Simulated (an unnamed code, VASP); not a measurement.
**Sn3O4: VASP beside the unnamed code**

```xyz
7
Lattice="9.4766 -1.6361 0.1010 9.4766 1.6361 0.1010 -3.7371 0.0000 4.3401" Properties=species:S:1:pos:R:3 pbc="T T T"
Sn   11.4003    0.0000    3.4270
Sn    3.8158    0.0000    1.1150
Sn    0.0000    0.0000    0.0000
O     1.7680    0.0000    1.8839
O    13.4481    0.0000    2.6582
O     9.3925    0.0000    4.1982
O     5.8236    0.0000    0.3439
```

Alike in both runs: functional PBE; k mesh 6 × 6 × 4; occupations gaussian, width 0.1 eV; no spin polarisation.

The unnamed code relaxed the structure, and its values are those at the end. VASP's run is a single point on that final structure, the one shown.

|  | VASP | unnamed code |
| --- | --- | --- |
| version | VASP 6.6.1 | unnamed code |
| potentials or method | VASP PAW PBE potentials, release 64 (Sn_d, O) | scalar-relativistic, plane waves, PAW |
| plane-wave cutoff (eV) | 520 | 420 |
| valence electrons in the cell | 66 | 66 |

```csv
,VASP,unnamed code,unnamed code less VASP
gap on the k mesh at the Fermi level (eV),none,none,-
pressure (GPa),0.3,0.1,-0.28
rms of the force components (eV/Å),0.025,0.015,-0.0098
```

A gap of «none» marks a metal or a gap that the smearing closes.

Time and hardware:

- unnamed code: 5.3 min of wall time on 1 thread of an Arm Neoverse V2, started by `dft run input.yaml --threads 1 --pin off --max-ram 2560MiB --backend cpu --events-out ev --progress --plain --runs-dir out`.

Each time is that of a single run on a shared host, so it is rough. The unnamed code's time covers its whole relaxation, of 29 steps. The unnamed code was a development build.
